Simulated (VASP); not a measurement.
## AlN: single point with PBE

System: AlN, a slab with vacuum.

```
Al N
1.0
     3.18300    0.00000    0.00000
    -1.59150    2.75656    0.00000
     0.00000    0.00000   28.00000
Al N
1 1
Cartesian
  0.0000 1.8377 14.2855
  1.5915 0.9189 13.7145
```

* Program: VASP 6.6.1
* Task: single point
* Functional: PBE
* Potentials or basis: VASP PAW PBE potentials, release 64 (Al, N)
* Cutoff: 520 eV
* k mesh: 9 × 9 × 1
* Occupations: gaussian, width 0.02 eV
* Spin: no spin polarisation
* Dipole correction: yes
* Further INCAR settings: ALGO = Normal; EDIFF = 1e-06; NBANDS = 11; NELMDL = -8

```
Largest force          : 3.490 eV/Å
Band gap on the k mesh : 1.68 eV
```

Forces in eV/Å, atoms in the order of the input:
```
Al   0.000  0.000 -3.490
N    0.000  0.000  3.490
```

Levels at points of the mesh, in eV from the valence-band top:
```csv
k point,band 1,band 2,band 3,band 4,band 5,band 6,band 7,band 8,band 9
"(0.00, 0.00, 0.00)",-13.14,-2.67,0.00,0.00,1.68,4.08,4.59,5.48,6.47
```

Run time: 41 s on 1 thread of Intel Xeon 8481C, with other jobs on the host, peak memory 0.34 GiB.
